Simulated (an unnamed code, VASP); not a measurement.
**Ir: VASP beside the unnamed code**

Contents of INCAR:

```
SYSTEM = Ir
PREC = Accurate
ENCUT = 560
EDIFF = 1E-6
ISMEAR = 0
SIGMA = 0.1
LREAL = .FALSE.
LASPH = .TRUE.
NELM = 120
ALGO = Normal
ISIF = 2
LWAVE = .FALSE.
LCHARG = .FALSE.
GGA = PS
NBANDS = 14
GGA_COMPAT = .FALSE.
```

File KPOINTS:

```
Automatic mesh
0
G
  12 12 12
  0 0 0
```

POSCAR

```
Ir
1.0
    0.0000000000      1.9156000000      1.9156000000
    1.9156000000      0.0000000000      1.9156000000
    1.9156000000      1.9156000000      0.0000000000
Ir
1
Direct
    0.0000000000      0.0000000000      0.0000000000
```

Input for the unnamed code:

```yaml
crystal:
  lattice:
    - [0.0, 1.9156, 1.9156]
    - [1.9156, 0.0, 1.9156]
    - [1.9156, 1.9156, 0.0]
  atoms:
    - { symbol: Ir, position: [0.0, 0.0, 0.0] }
kpoints:
  mp_grid:
    grid: [12, 12, 12]
hamiltonian:
  xc: pbesol
  pseudopotentials:
    kind: paw
scf:
  occupations:
    method: gaussian
output:
  forces: true
  stress: true
  eigenvalues: true
```

Alike in both runs: task single point; functional PBEsol; k mesh 12 × 12 × 12; no spin polarisation.

```csv
,VASP,unnamed code
version,VASP 6.6.1,unnamed code
potentials or method,"VASP PAW PBE potentials, release 64 (Ir_sv_GW), cutoff 560 eV","plane waves, PAW"
occupations,"gaussian, width 0.1 eV",gaussian
valence electrons in the cell,17,17
```

The unnamed code gave:

```
gap on the k mesh at the Fermi level (eV) : none
pressure (GPa)                            : -0.7
```

Problem. Which values does VASP return?

Solution. gap on the k mesh at the Fermi level (eV): none; pressure (GPa): -2.6.

VASP's potentials were made for PBE, not for PBEsol. A gap of «none» marks a metal or a gap that the smearing closes.

Spin-orbit coupling is off throughout.
